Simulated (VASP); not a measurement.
Crystal: NaOs.

```
CELL_PARAMETERS angstrom
0.00000 2.74525 2.74525
2.74525 0.00000 2.74525
2.74525 2.74525 0.00000
ATOMIC_POSITIONS crystal
Na 0.75000 0.75000 0.75000
Os 0.50000 0.50000 0.50000
```

The cell was generated, and may not be a known phase.

```yaml
Program: VASP 6.6.1
Task: relaxation of cell and atoms
Functional: PBE
Potentials_or_basis: VASP PAW PBE potentials, release 64 (Na_pv, Os)
Cutoff: 600 eV
k_mesh: 6 × 6 × 6
Occupations: gaussian, width 0.2 eV
Spin: no spin polarisation
```

At the start: pressure 16.0 GPa; volume 20.69 Å³/atom.

Task: How do energy, volume and symmetry change on relaxing?

Result: Over 4 steps the energy falls by 375.4 meV/atom and the volume is 35.02 Å³/atom (+69.3 %); space group F-43m (No. 216, to 0.1 Å) before and after.

The path:
```csv
step,energy change (eV),largest force (eV/Å),pressure (GPa),volume (Å³)
1,0.0000,0.0000,15.98,41.38
2,-0.6647,0.0000,2.84,55.00
3,-0.7244,0.0000,1.33,59.75
4,-0.7508,0.0000,-0.27,70.04
```

Final structure:
```yaml
crystal:
  lattice:
    - [0.00000, 3.27164, 3.27164]
    - [3.27164, 0.00000, 3.27164]
    - [3.27164, 3.27164, 0.00000]
  atoms:
    - { symbol: Na, position: [0.75000, 0.75000, 0.75000] }
    - { symbol: Os, position: [0.50000, 0.50000, 0.50000] }
```

Caveat: the volume moved by over 15 % at a fixed basis, so the end points are rough.

Run time: the PBE cell relaxation behind this (2 atoms in its input) took 21 s of wall time on one MPI rank of Intel Xeon (Emerald Rapids). Command: `mpirun -np 1 vasp_std > vasp.out`. The host was shared, so the time is rough.
